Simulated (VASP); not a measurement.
Wanted: the native input for a VASP 6.6.1 run.

```yaml
Task: relaxation of cell and atoms
Functional: PBE
Potentials_or_basis: VASP PAW PBE potentials, release 64 (Hf_pv, Ti_sv)
Cutoff: 600 eV
k_mesh: 8 × 8 × 8
Occupations: gaussian, width 0.1 eV
Spin: no spin polarisation
Dipole_correction: no
Further_INCAR_settings: ALGO = Normal; EDIFF = 1e-07; IBRION = 2; EDIFFG = -0.01; NSW = 100; ISIF = 3
```

The structure of Hf4Ti lies in POSCAR:

```
Hf4Ti
1.0
   -3.1405430372      3.1405430372      3.1405430372
    3.1405430372     -3.1405430372      3.1405430372
    3.1405430372      3.1405430372     -3.1405430372
Hf Ti
4 1
Direct
    0.0000000000      0.0000000000      0.5000000000
    0.5000000000      0.0000000000      0.0000000000
    0.5000000000      0.5000000000      0.5000000000
    0.0000000000      0.5000000000      0.0000000000
    0.0000000000      0.0000000000      0.0000000000
```

The cell was generated, and may not be a known phase.

These files were run (other wordings do the same):

INCAR

```
PREC = Accurate
ENCUT = 600
EDIFF = 1E-7
ISMEAR = 0
SIGMA = 0.1
LREAL = False
LASPH = True
NELM = 100
ALGO = Normal
ISIF = 3
LWAVE = False
LCHARG = False
GGA = PE
IBRION = 2
NSW = 100
EDIFFG = -0.01
```

KPOINTS

```
regular mesh
0
Gamma
  8 8 8
```

Potentials or basis: VASP PAW PBE potentials, release 64 (Hf_pv, Ti_sv).

The run is started by

```sh
$ cat potpaw_PBE.64/Hf_pv/POTCAR potpaw_PBE.64/Ti_sv/POTCAR > POTCAR
$ mpirun -np 1 vasp_std > vasp.out
```

Results of the run:

The pressure after relaxing is -0.1 GPa. The band gap on the k mesh is zero (bands 26 and 27 overlap by 1.45 eV).

Caveat: the relaxation stopped at its first step, so nothing moved; spin-orbit coupling is left out, which moves the levels of the heavy elements.

It took 3.2 min on 1 thread of Intel(R) Xeon(R) Platinum 8488C (Sapphire Rapids), with other jobs on the host, peak memory 0.38 GiB.
